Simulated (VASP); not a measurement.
Wanted: the native input for a VASP 6.6.1 run.

```yaml
Task: relaxation of cell and atoms
Functional: LDA
Potentials_or_basis: VASP PAW LDA potentials, release 64 (Tl_d, S)
Cutoff: 600 eV
k_mesh: 8 × 8 × 8
Occupations: methfessel-paxton, width 0.1 eV
Spin: no spin polarisation
Target_pressure: 5 GPa
Dipole_correction: no
Further_INCAR_settings: ALGO = Normal; EDIFF = 1e-07; IBRION = 2; EDIFFG = -0.001; NSW = 80; ISIF = 3
```

The structure of TlS lies in POSCAR:

```
TlS
1.0
    3.5956350000      0.0000000000      0.0000000000
    0.0000000000      3.5956350000      0.0000000000
    0.0000000000      0.0000000000      3.5956350000
Tl S
1 1
Direct
    0.5000000000      0.5000000000      0.5000000000
    0.0000000000      0.0000000000      0.0000000000
```

These files were run (other wordings do the same):

INCAR

```
PREC     = Accurate       # precision mode
ENCUT    = 600            # plane-wave cutoff, eV
EDIFF    = 1E-7           # SCF threshold, eV
ISMEAR   = 1              # smearing method
SIGMA    = 0.1            # smearing width, eV
LREAL    = F              # projectors in reciprocal space
LASPH    = T              # aspherical terms in the spheres
NELM     = 60             # most SCF steps
ALGO     = Normal         # electronic algorithm
ISIF     = 3              # what is computed and relaxed
LWAVE    = F              # write WAVECAR
LCHARG   = F              # write CHGCAR
IBRION   = 2              # ionic algorithm
NSW      = 80             # ionic steps
EDIFFG   = -0.001         # ionic threshold
PSTRESS  = 50.0
```

KPOINTS

```
Automatic mesh
0
Gamma
  8 8 8
```

Potentials or basis: VASP PAW LDA potentials, release 64 (Tl_d, S).

Command:

```sh
$ cat potpaw_LDA.64/Tl_d/POTCAR potpaw_LDA.64/S/POTCAR > POTCAR
$ mpirun -np 1 vasp_std > vasp.out
```

Results of the run:

```
Relaxed volume                                             : 19.73 Å³/atom
Relaxed cell                                               : a = 3.405 Å, b = 3.405 Å, c = 3.405 Å, α = 90.00°, β = 90.00°, γ = 90.00°
Space group after relaxing (to 0.1 Å)                      : Pm-3m (No. 221)
Energy change on relaxing (the run minimises the enthalpy) : -18.1 meV/atom
Ionic steps                                                : 3
Pressure after relaxing                                    : 5.0 GPa
Band gap on the k mesh                                     : zero (an odd number of electrons rules out a gap without spin polarisation)
```

Caveat: the cell is relaxed towards a set pressure, so the run minimises the enthalpy, not the energy; the volume moved by over 15 % at a fixed basis, so the end points are rough; spin-orbit coupling is left out, which moves the levels of the heavy elements; an odd number of electrons without spin polarisation forces a metal; a magnetic or distorted state may lie lower.

Wall time 48 s on 1 thread of Intel Xeon 8481C, with other jobs on the host, peak memory 0.18 GiB.
